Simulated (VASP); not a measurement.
## AlGa3N4: single point with r2SCAN

The system is AlGa3N4.

```xyz
8
Lattice="5.0618 0.0000 0.0000 0.0000 3.1160 0.0000 -0.0036 0.0000 5.6413" Properties=species:S:1:pos:R:3 pbc="T T T"
Al    0.0005    1.5580    3.7644
Ga    2.5255    1.5580    1.8902
Ga    2.5241    0.0000    4.6905
Ga    5.0605    0.0000    0.9376
N     0.6032    1.5580    1.9214
N     0.5909    0.0000    4.6593
N     3.1389    0.0000    0.9376
N     3.1954    1.5580    3.7643
```

This cell differs from its parent crystal: strain -0.015 along x and y, +0.030 along z.

```yaml
Program: VASP 6.6.1
Task: single point
Functional: r2SCAN
Potentials_or_basis: VASP PAW PBE potentials, release 64 (Al, Ga_d, N)
Cutoff: 520 eV
k_mesh: 6 × 8 × 4
Occupations: gaussian, width 0.05 eV
Spin: no spin polarisation
```

The pressure is 1.2 GPa. The largest force is 0.559 eV/Å and the band gap on the k mesh is 2.80 eV.

Forces on the atoms (eV/Å):
```
Al   0.240  0.000 -0.302
Ga   0.269  0.000  0.314
Ga   0.230  0.000  0.356
Ga   0.240  0.000 -0.301
N   -0.293  0.000  0.476
N   -0.249  0.000  0.281
N   -0.241  0.000 -0.430
N   -0.198  0.000 -0.393
```

Stress tensor (GPa, compression positive):
```
 7.15  0.00 -0.05
 0.00  5.48  0.00
-0.05  0.00 -9.06
```

Levels at points of the mesh, in eV from the valence-band top:
```
           k point  band 29  band 30  band 31  band 32  band 33  band 34
(0.00, 0.00, 0.00)    -0.26    -0.12     0.00     2.80     4.96     6.11
(0.50, 0.00, 0.00)    -0.73    -0.62    -0.40     4.90     5.05     5.23
(0.00, 0.50, 0.00)    -2.11    -2.00    -1.94     6.21     6.25     7.43
(0.50, 0.50, 0.00)    -1.46    -1.43    -1.41     6.40     6.46     6.60
(0.00, 0.00, 0.50)    -0.70    -0.56    -0.24     5.15     5.41     6.87
(0.50, 0.00, 0.50)    -1.11    -1.09    -1.05     5.99     6.07     6.19
(0.00, 0.50, 0.50)    -2.24    -1.18    -1.05     5.00     5.44     6.08
(0.50, 0.50, 0.50)    -1.76    -1.68    -1.65     4.80     4.91     4.93
```

It took 6.4 min on 1 thread of AMD EPYC 9R45 96-Core Processor (Zen 5), with other jobs on the host, peak memory 0.31 GiB.

Caveat: the cell differs from its parent crystal (strain -0.015 along x and y, +0.030 along z); the stress differs along the axes, from -9 to 7 GPa; the PAW data sets were made with another functional, which shifts forces and pressure a little.
